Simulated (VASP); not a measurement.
Set up this calculation in VASP 6.6.1, as the native input.

```
Task                   : relaxation of cell and atoms
Functional             : RPBE
Potentials or basis    : VASP PAW PBE potentials, release 64 (Li_sv)
Cutoff                 : 600 eV
k mesh                 : 12 × 12 × 12
Occupations            : fermi-dirac, width 0.1 eV
Spin                   : no spin polarisation
Dipole correction      : no
Further INCAR settings : ALGO = Normal; EDIFF = 1e-07; IBRION = 2; EDIFFG = -0.01; NSW = 80; ISIF = 3
```

The structure of Li lies in POSCAR:

```
Li
1.0
    1.5504989657      0.8951809952      7.5883000000
   -1.5504989657      0.8951809952      7.5883000000
    0.0000000000     -1.7903619905      7.5883000000
Li
3
Direct
    1.0000000000      0.0000000000      0.0000000000
    0.2220000000      0.2220000000      0.2220000000
    0.7780000000      0.7780000000      0.7780000000
```

One way to write it, as run:

INCAR

```
SYSTEM = Li
PREC = Accurate ; ENCUT = 600
EDIFF = 1E-7 ; ISMEAR = -1
SIGMA = 0.1 ; LREAL = .FALSE.
LASPH = .TRUE. ; NELM = 60
ALGO = Normal ; ISIF = 3
LWAVE = .FALSE. ; LCHARG = .FALSE.
GGA = RP ; IBRION = 2
NSW = 80 ; EDIFFG = -0.01
```

KPOINTS

```
regular mesh
0
G
  12 12 12
  0 0 0
```

Potentials or basis: VASP PAW PBE potentials, release 64 (Li_sv).

Run with:

```console
$ cat potpaw_PBE.64/Li_sv/POTCAR > POTCAR
$ mpirun -np 1 vasp_std > vasp.out
```

It gave:

* Relaxed volume: 20.80 Å³/atom
* Relaxed cell: a = 7.750 Å, b = 7.750 Å, c = 7.750 Å, α = 23.01°, β = 23.01°, γ = 23.01°
* Space group after relaxing (to 0.1 Å): R-3m (No. 166)
* Energy gained by relaxing: 0.2 meV/atom
* Ionic steps: 3
* Pressure after relaxing: 0.0 GPa
* Largest force after relaxing: 0.006 eV/Å
* Band gap on the k mesh: zero (an odd number of electrons rules out a gap without spin polarisation)

Caveat: the cutoff is under 1.25 times the usual one of these potentials, so pressure, stress and relaxed cells hold a basis-set (Pulay) error; the PAW data sets were made with another functional, which shifts forces and pressure a little.

Run time: 22 min on 1 thread of Intel(R) Xeon(R) Platinum 8259CL CPU @ 2.50GHz (Skylake/Cascade Lake), on a shared host, peak memory 0.61 GiB.
